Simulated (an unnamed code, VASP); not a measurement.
**Two plane-wave programs on In3Sb2As**

```
CELL_PARAMETERS angstrom
5.51173 0.00000 0.00000
-2.75587 4.77330 0.00000
0.00000 0.00000 6.10702
ATOMIC_POSITIONS crystal
In 0.33333 0.66667 0.50000
In 0.66667 0.33333 0.50000
In 0.00000 0.00000 0.00000
Sb 0.33333 0.66667 0.00000
Sb 0.66667 0.33333 0.00000
As 0.00000 0.00000 0.50000
```

Alike in both runs: functional PBE; k mesh 6 × 6 × 6; occupations gaussian, width 0.1 eV; no spin polarisation.

The unnamed code relaxed the structure, and its values are those at the end. VASP's run is a single point on that final structure, the one shown.

|  | VASP | unnamed code |
| --- | --- | --- |
| version | VASP 6.6.1 | unnamed code |
| potentials or method | VASP PAW PBE potentials, release 64 (In_d, Sb, As) | scalar-relativistic, plane waves, PAW |
| plane-wave cutoff (eV) | 520 | 420 |
| valence electrons in the cell | 54 | 84 |

|  | VASP | unnamed code | unnamed code less VASP |
| --- | --- | --- | --- |
| gap on the k mesh at the Fermi level (eV) | none | none | - |
| pressure (GPa) | 0.0 | 0.0 | +0.01 |

A gap of «none» marks a metal or a gap that the smearing closes. With one functional, cell and mesh, what is left measures potentials, basis and numerics. VASP's potentials hold 54 valence electrons a cell and the unnamed code's 84, so a difference there can come from the potentials and not from the codes.

Neither program's run includes spin-orbit coupling.

Time and hardware:

|  | unnamed code | VASP |
| --- | --- | --- |
| wall time | 57 s | not given |
| run on | 1 thread | 1 core |
| processor | Arm Neoverse V1 | Intel Xeon Platinum 8488C (Sapphire Rapids) |
| launch command | `dft run input.yaml --threads 1 --pin off --max-ram 2560MiB --backend cpu --events-out ev --progress --plain --runs-dir out` | `mpirun -np 1 vasp_std > vasp.out` |

Each run was timed once on a shared host, so it is rough. The unnamed code's time covers its whole relaxation, of 4 steps. The unnamed code was a development build.
